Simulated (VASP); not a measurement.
# KF in VASP: notebook

KF is run at these levels: r2SCAN, PBE; tasks: single point.

All numbers are computed with VASP 6.6.1; they aren't measurements. Logs are shortened: lines on timing, memory, paths and dates and some standing lists are left out, and cuts for length are marked.

## Step 1: The cell of the first run

It takes space group P6_3/mmc (No. 194, hexagonal). Conventional cell: a = 4.440 Å, b = 4.440 Å, c = 5.296 Å, α = 90.00°, β = 90.00°, γ = 120.00°. Within 3.4 Å of K (site symmetry -6m2) lie 5 F at 2.56 to 2.65 Å. Within 3.4 Å of F (site symmetry -6m2) lie 5 K at 2.56 to 2.65 Å.

## Step 2: Single point, r2SCAN (epitaxial xy strain -1.0%)

POSCAR

```
KF
1.0
    4.4401521950      0.0000000000      0.0000000000
   -2.2200760975      3.8452845975      0.0000000000
    0.0000000000      0.0000000000      5.2961418054
K F
2 2
Direct
    0.3333333333      0.6666666667     -0.0625000000
    0.6666666667      0.3333333333      0.4375000000
    0.3333333333      0.6666666667      0.4375000000
    0.6666666667      0.3333333333      0.9375000000
```

INCAR.step1

```
SYSTEM = KF
PREC = Accurate
ENCUT = 520
ISMEAR = 0
SIGMA = 0.01
LREAL = .False.
LASPH = .True.
NELM = 100
NBANDS = 24
GGA = PE
ALGO = Normal
EDIFF = 1E-4
LWAVE = .True.
LCHARG = .False.
```

INCAR.step2

```
SYSTEM = KF
PREC = Accurate
ENCUT = 520
EDIFF = 1E-6
ISMEAR = 0
SIGMA = 0.01
LREAL = .False.
LASPH = .True.
NELM = 100
ALGO = Normal
ISIF = 2
LWAVE = .False.
LCHARG = .True.
METAGGA = R2SCAN
LMIXTAU = .True.
LELF = .True.
LVHAR = .True.
NBANDS = 24
ISTART = 1
```

KPOINTS

```
Automatic mesh
0
Gamma
  6 6 6
  0 0 0
```

Potentials or basis: VASP PAW PBE potentials, release 64 (K_sv, F).

Launch:

```sh
$ cat potpaw_PBE.64/K_sv/POTCAR potpaw_PBE.64/F/POTCAR > POTCAR
$ cp INCAR.step1 INCAR
$ mpirun -np 1 vasp_std > vasp.out
$ cp INCAR.step2 INCAR
$ mpirun -np 1 vasp_std > vasp.out
```

OUTCAR:

```text
SYSTEM = KF
   PREC = Accurate
   ENCUT = 520
   EDIFF = 1E-6
   ISMEAR = 0
   LREAL = .False.
   LASPH = .True.
   NELM = 100
   ISIF = 2
   METAGGA = R2SCAN
   ISTART = 1

 ion  position               nearest neighbor table
   1  0.333  0.667  0.938-   4 2.56   4 2.56   4 2.56   3 2.65   3 2.65   2 3.69   2 3.69   2 3.69
                             2 3.69   2 3.69   2 3.69
   2  0.667  0.333  0.438-   3 2.56   3 2.56   3 2.56   4 2.65   4 2.65   1 3.69   1 3.69   1 3.69
                             1 3.69   1 3.69   1 3.69
   3  0.333  0.667  0.438-   2 2.56   2 2.56   2 2.56   1 2.65   1 2.65
   4  0.667  0.333  0.938-   1 2.56   1 2.56   1 2.56   2 2.65   2 2.65

  LATTYP: Found a hexagonal cell.
 ALAT       =     4.4401521950
 C/A-ratio  =     1.1927838445

  Lattice vectors:

 A1 = (   4.4401521950,   0.0000000000,   0.0000000000)
 A2 = (  -2.2200760975,   3.8452845975,   0.0000000000)
 A3 = (   0.0000000000,   0.0000000000,   5.2961418054)

Analysis of symmetry for initial positions (statically):
=====================================================================
 Subroutine PRICEL returns:
 Original cell was already a primitive cell.

 Routine SETGRP: Setting up the symmetry group for a
 hexagonal supercell.

 Subroutine GETGRP returns: Found 24 space group operations
 (whereof  6 operations were pure point group operations)
 out of a pool of 24 trial point group operations.

The static configuration has the point symmetry C_3v.
 The point group associated with its full space group is D_6h.

Analysis of symmetry for dynamics (positions and initial velocities):
=====================================================================
 Subroutine PRICEL returns:
 Original cell was already a primitive cell.

 Routine SETGRP: Setting up the symmetry group for a
 hexagonal supercell.

 Subroutine GETGRP returns: Found 24 space group operations
 (whereof  6 operations were pure point group operations)
 out of a pool of 24 trial point group operations.

The dynamic configuration has the point symmetry C_3v.
 The point group associated with its full space group is D_6h.

 Subroutine INISYM returns: Found 24 space group operations
 (whereof  6 operations are pure point group operations),
 and found     1 'primitive' translations

----------------------------------------------------------------------------------------

                                     Primitive cell
[... 94 lines left out ...]
   NELM   =    100;   NELMIN=  2; NELMDL=  0     # of ELM steps
   EDIFF  = 0.1E-05   stopping-criterion for ELM
   LREAL  =      F    real-space projection
   EDIFFG = 0.1E-04   stopping-criterion for IOM
   NSW    =      0    number of steps for IOM
   IBRION =     -1    ionic relax: 0-MD 1-quasi-New 2-CG
   NFREE  =      0    steps in history (QN), initial steepest desc. (CG)
   ISIF   =      2    stress and relaxation
   ISYM   =      2    0-nonsym 1-usesym 2-fastsym
   POTIM  = 0.5000    time-step for ionic-motion
   TEBEG  =    0.0;   TEEND  =   0.0 temperature during run
   PSTRESS=    0.0 pullay stress
   NELECT =      32.0000    total number of electrons
   NUPDOWN=      -1.0000    fix difference up-down
   EMIN   =  10.00;   EMAX   =-10.00  energy-range for DOS
   EFERMI =   0.00;   METHOD = LEGACY
   ISMEAR =     0;   SIGMA  =   0.01  broadening in eV -4-tet -1-fermi 0-gaus
   EFERMI_NEDOS =   21; number of points for ismear=-14 and -15
   IALGO  =     38    algorithm
   IMIX   =      4    mixing-type and parameters
     AMIX     =   0.40;   BMIX     =  1.00
     AMIX_MAG =   1.60;   BMIX_MAG =  1.00
  volume/ion in A,a.u.               =      22.61       152.55
  Fermi-wavevector in a.u.,A,eV,Ry     =   1.157967  2.188240 18.243882  1.340888
  Thomas-Fermi vector in A             =   2.294574
   LORBIT       =      0    0 simple, 1 ext, 2 COOP (PROOUT), +10 PAW based schemes
   METAGGA = R2SCAN    functional components
   LHFCALC =     F    Hartree Fock is set to
   AEXX    =    0.0000 exact exchange contribution
   IVDW    =     0    specifies the selected vdW correction
   LEPSILON=     F    determine dielectric tensor
   LRPA    =     F    only Hartree local field effects (RPA)
 non-spin polarized calculation
 Gauss-broadening in eV      SIGMA  =   0.01
  energy-cutoff  :      520.00
  volume of cell :       90.42
 maximum number of plane-waves:      2468
 NGX is ok and might be reduce to    36

 number of electron      31.9999998 magnetization

 Free energy of the ion-electron system (eV)
  ---------------------------------------------------
  ext. energy  EPLUGINS =         0.00000000
  ---------------------------------------------------
  free energy    TOTEN  =       -29.69571577 eV

  energy without entropy =      -29.69571577  energy(sigma->0) =      -29.69571577

 E-fermi :  -3.7348     XC(G=0):  -7.8617

 val. band max:       -3.8187028032   @ k =   0.0000   0.0000   0.0000
 cond. band min:       2.1977081199   @ k =   0.0000   0.0000   0.0000
 fundamental gap:      6.0164109230
 Fermi energy:        -3.7348227912

 k-point     1 :       0.0000    0.0000    0.0000
  band No.  band energies     occupation
      1     -30.9590      2.00000
      2     -30.8413      2.00000
      3     -23.6416      2.00000
      4     -23.6117      2.00000
      5     -13.9696      2.00000
      6     -13.7369      2.00000
[... 637 lines left out ...]
     23       8.7517      0.00000
     24       8.7517      0.00000

 [... further k-points ...]

------------------------ aborting loop because EDIFF is reached ----------------------------------------

  FORCE on cell =-STRESS in cart. coord.  units (eV):
  Direction    XX          YY          ZZ          XY          YZ          ZX
  --------------------------------------------------------------------------------------
  -------------------------------------------------------------------------------------
  Total        0.3663671      0.3663671     -0.0316249      0.0000000     -0.0000000      0.0000000
  in kB        6.4914409      6.4914409     -0.5603425      0.0000000     -0.0000000      0.0000000
  external PRESSURE =       4.1408464 kB  Pullay stress =       0.0000000 kB

 VOLUME and BASIS-vectors are now :
 -----------------------------------------------------------------------------
  energy-cutoff  :      520.00
  volume of cell :       90.42
      direct lattice vectors                 reciprocal lattice vectors
     4.440152195  0.000000000  0.000000000     0.225217505  0.130029387  0.000000000
    -2.220076097  3.845284598  0.000000000     0.000000000  0.260058774  0.000000000
     0.000000000  0.000000000  5.296141805     0.000000000  0.000000000  0.188816697

 POSITION                                       TOTAL-FORCE (eV/Angst)
 -----------------------------------------------------------------------------------
     -0.00000      2.56352      4.96513         0.000000     -0.000000      0.000000
      2.22008      1.28176      2.31706        -0.000000      0.000000      0.000000
     -0.00000      2.56352      2.31706         0.000000     -0.000000      0.000000
      2.22008      1.28176      4.96513        -0.000000      0.000000     -0.000000
 -----------------------------------------------------------------------------------
    total drift:                               -0.000000      0.000000      0.000000

  FREE ENERGIE OF THE ION-ELECTRON SYSTEM (eV)
  ---------------------------------------------------
  free  energy   TOTEN  =       -29.6957157700 eV

  energy  without entropy=      -29.6957157700  energy(sigma->0) =      -29.69571577
```

OUTCAR.step1:

```text
SYSTEM = KF
   PREC = Accurate
   ENCUT = 520
   ISMEAR = 0
   LREAL = .False.
   LASPH = .True.
   NELM = 100
[... 881 lines left out ...]
      2.22008      1.28176      2.31706        -0.000000      0.000000      0.000000
     -0.00000      2.56352      2.31706        -0.000000     -0.000000     -0.000000
      2.22008      1.28176      4.96513         0.000000      0.000000      0.000000
 -----------------------------------------------------------------------------------
    total drift:                               -0.000000      0.000000      0.000000

  FREE ENERGIE OF THE ION-ELECTRON SYSTEM (eV)
  ---------------------------------------------------
  free  energy   TOTEN  =       -16.4204857938 eV

  energy  without entropy=      -16.4204857938  energy(sigma->0) =      -16.42048579
```

Run time: 2.1 min. Hardware: 1 thread of Intel Xeon Platinum 8488C (Sapphire Rapids), shared host; peak memory 0.24 GiB.

What came out:

```yaml
Free_energy: -29.6957 eV
Pressure: 0.4 GPa
Band_gap_on_the_k_mesh: 6.02 eV
```

Caveat: the cell differs from its parent crystal (epitaxial xy strain -1.0%); the structure was generated, so it needn't be the stable form of KF; the PAW data sets were made with another functional, which shifts forces and pressure a little.

## Step 3: Single point, r2SCAN

This run uses another cell than the first one, of 22.96 Å³/atom.

POSCAR

```
KF
1.0
    4.4850022171      0.0000000000      0.0000000000
   -2.2425011086      3.8841258561      0.0000000000
    0.0000000000      0.0000000000      5.2712956397
K F
2 2
Direct
    0.3333333333      0.6666666667     -0.0625000000
    0.6666666667      0.3333333333      0.4375000000
    0.3333333333      0.6666666667      0.4375000000
    0.6666666667      0.3333333333      0.9375000000
```

INCAR.step1

```
PREC     = Accurate       # precision mode
ENCUT    = 520            # plane-wave cutoff, eV
ISMEAR   = 0              # smearing method
SIGMA    = 0.01           # smearing width, eV
LREAL    = False          # projectors in reciprocal space
LASPH    = True           # aspherical terms in the spheres
NELM     = 100            # most SCF steps
NBANDS   = 24             # bands
GGA      = PE             # functional
ALGO     = Normal         # electronic algorithm
EDIFF    = 1E-4           # SCF threshold, eV
LWAVE    = True           # write WAVECAR
LCHARG   = False          # write CHGCAR
```

INCAR.step2

```
PREC     = Accurate       # precision mode
ENCUT    = 520            # plane-wave cutoff, eV
EDIFF    = 1E-6           # SCF threshold, eV
ISMEAR   = 0              # smearing method
SIGMA    = 0.01           # smearing width, eV
LREAL    = False          # projectors in reciprocal space
LASPH    = True           # aspherical terms in the spheres
NELM     = 100            # most SCF steps
ALGO     = Normal         # electronic algorithm
ISIF     = 2              # what is computed and relaxed
LWAVE    = False          # write WAVECAR
LCHARG   = False          # write CHGCAR
METAGGA  = R2SCAN         # meta-GGA
LMIXTAU  = True         
NBANDS   = 24             # bands
ISTART   = 1
```

KPOINTS

```
regular mesh
0
Gamma
  6 6 6
```

Potentials or basis: VASP PAW PBE potentials, release 64 (K_sv, F).

Launch:

```sh
$ cat potpaw_PBE.64/K_sv/POTCAR potpaw_PBE.64/F/POTCAR > POTCAR
$ cp INCAR.step1 INCAR
$ mpirun -np 1 vasp_std > vasp.out
$ cp INCAR.step2 INCAR
$ mpirun -np 1 vasp_std > vasp.out
```

OUTCAR:

```text
PREC = Accurate
   ENCUT = 520
   EDIFF = 1E-6
   ISMEAR = 0
   LREAL = False
   LASPH = True
   NELM = 100
   ISIF = 2
   METAGGA = R2SCAN
   ISTART = 1

 ion  position               nearest neighbor table
   1  0.333  0.667  0.938-   4 2.59   4 2.59   4 2.59   3 2.64   3 2.64   2 3.69   2 3.69   2 3.69
                             2 3.69   2 3.69   2 3.69
   2  0.667  0.333  0.438-   3 2.59   3 2.59   3 2.59   4 2.64   4 2.64   1 3.69   1 3.69   1 3.69
                             1 3.69   1 3.69   1 3.69
   3  0.333  0.667  0.438-   2 2.59   2 2.59   2 2.59   1 2.64   1 2.64
   4  0.667  0.333  0.938-   1 2.59   1 2.59   1 2.59   2 2.64   2 2.64

  LATTYP: Found a hexagonal cell.
 ALAT       =     4.4850022171
 C/A-ratio  =     1.1753161726

  Lattice vectors:

 A1 = (   4.4850022171,   0.0000000000,   0.0000000000)
 A2 = (  -2.2425011086,   3.8841258561,   0.0000000000)
 A3 = (   0.0000000000,   0.0000000000,   5.2712956397)

Analysis of symmetry for initial positions (statically):
=====================================================================
 Subroutine PRICEL returns:
[... 177 lines left out ...]

 E-fermi :  -3.7869     XC(G=0):  -7.7871

 val. band max:       -3.8343522217   @ k =   0.0000   0.0000   0.0000
 cond. band min:       2.1197208966   @ k =   0.0000   0.0000   0.0000
 fundamental gap:      5.9540731183
 Fermi energy:        -3.7869204931

 k-point     1 :       0.0000    0.0000    0.0000
  band No.  band energies     occupation
      1     -31.0337      2.00000
      2     -30.9203      2.00000
      3     -23.6629      2.00000
      4     -23.6352      2.00000
      5     -14.0283      2.00000
      6     -13.8164      2.00000
[... 637 lines left out ...]
     23       8.6842      0.00000
     24       8.6842      0.00000

 [... further k-points ...]

------------------------ aborting loop because EDIFF is reached ----------------------------------------

  FORCE on cell =-STRESS in cart. coord.  units (eV):
  Direction    XX          YY          ZZ          XY          YZ          ZX
  --------------------------------------------------------------------------------------
  -------------------------------------------------------------------------------------
  Total       -0.0056131     -0.0056131      0.0175424      0.0000000     -0.0000000     -0.0000000
  in kB       -0.0979352     -0.0979352      0.3060742      0.0000000     -0.0000000     -0.0000000
  external PRESSURE =       0.0367346 kB  Pullay stress =       0.0000000 kB

 VOLUME and BASIS-vectors are now :
 -----------------------------------------------------------------------------
  energy-cutoff  :      520.00
  volume of cell :       91.83
      direct lattice vectors                 reciprocal lattice vectors
     4.485002217  0.000000000  0.000000000     0.222965330  0.128729093  0.000000000
    -2.242501109  3.884125856  0.000000000     0.000000000  0.257458187  0.000000000
     0.000000000  0.000000000  5.271295640     0.000000000  0.000000000  0.189706681

 POSITION                                       TOTAL-FORCE (eV/Angst)
 -----------------------------------------------------------------------------------
     -0.00000      2.58942      4.94184        -0.000000     -0.000000      0.000000
      2.24250      1.29471      2.30619         0.000000      0.000000      0.000000
     -0.00000      2.58942      2.30619        -0.000000     -0.000000     -0.000000
      2.24250      1.29471      4.94184         0.000000     -0.000000      0.000000
 -----------------------------------------------------------------------------------
    total drift:                               -0.000000      0.000000      0.000000

  FREE ENERGIE OF THE ION-ELECTRON SYSTEM (eV)
  ---------------------------------------------------
  free  energy   TOTEN  =       -29.7008829986 eV

  energy  without entropy=      -29.7008829986  energy(sigma->0) =      -29.70088300
```

OSZICAR.step1:

```text
N       E                     dE             d eps       ncg     rms          rms(c)
DAV:   1     0.262055136629E+03    0.26206E+03   -0.16081E+04  1344   0.124E+03
DAV:   2    -0.239087503744E+01   -0.26445E+03   -0.25148E+03  1784   0.358E+02
DAV:   3    -0.181268355446E+02   -0.15736E+02   -0.15640E+02  1928   0.766E+01
DAV:   4    -0.194267944544E+02   -0.13000E+01   -0.12991E+01  2192   0.131E+01
DAV:   5    -0.194347533768E+02   -0.79589E-02   -0.79589E-02  1840   0.130E+00    0.942E+00
DAV:   6    -0.165166266354E+02    0.29181E+01   -0.10209E+01  1592   0.194E+01    0.540E+00
DAV:   7    -0.164413154925E+02    0.75311E-01   -0.48468E-01  1816   0.372E+00    0.350E+00
DAV:   8    -0.164233209493E+02    0.17995E-01   -0.17907E-01  1560   0.338E+00    0.604E-01
DAV:   9    -0.164273407233E+02   -0.40198E-02   -0.32842E-02  1640   0.972E-01    0.208E-01
DAV:  10    -0.164345150739E+02   -0.71744E-02   -0.79672E-03  1400   0.580E-01    0.135E-01
DAV:  11    -0.164344315203E+02    0.83554E-04   -0.32461E-04  1568   0.119E-01
   1 F= -.16434432E+02 E0= -.16434432E+02  d E =-.583899E-56
```

Run time: 2 min. Hardware: 1 thread of Intel Xeon Platinum 8488C (Sapphire Rapids), shared host; peak memory 0.25 GiB.

Results:

| Item | Value |
| --- | --- |
| Free energy | -29.7009 eV |
| Pressure | 0.0 GPa |
| Band gap on the k mesh | 5.95 eV |

Caveat: the structure was generated, so it needn't be the stable form of KF; the PAW data sets were made with another functional, which shifts forces and pressure a little.

(Part 1 of 2 ends here.)
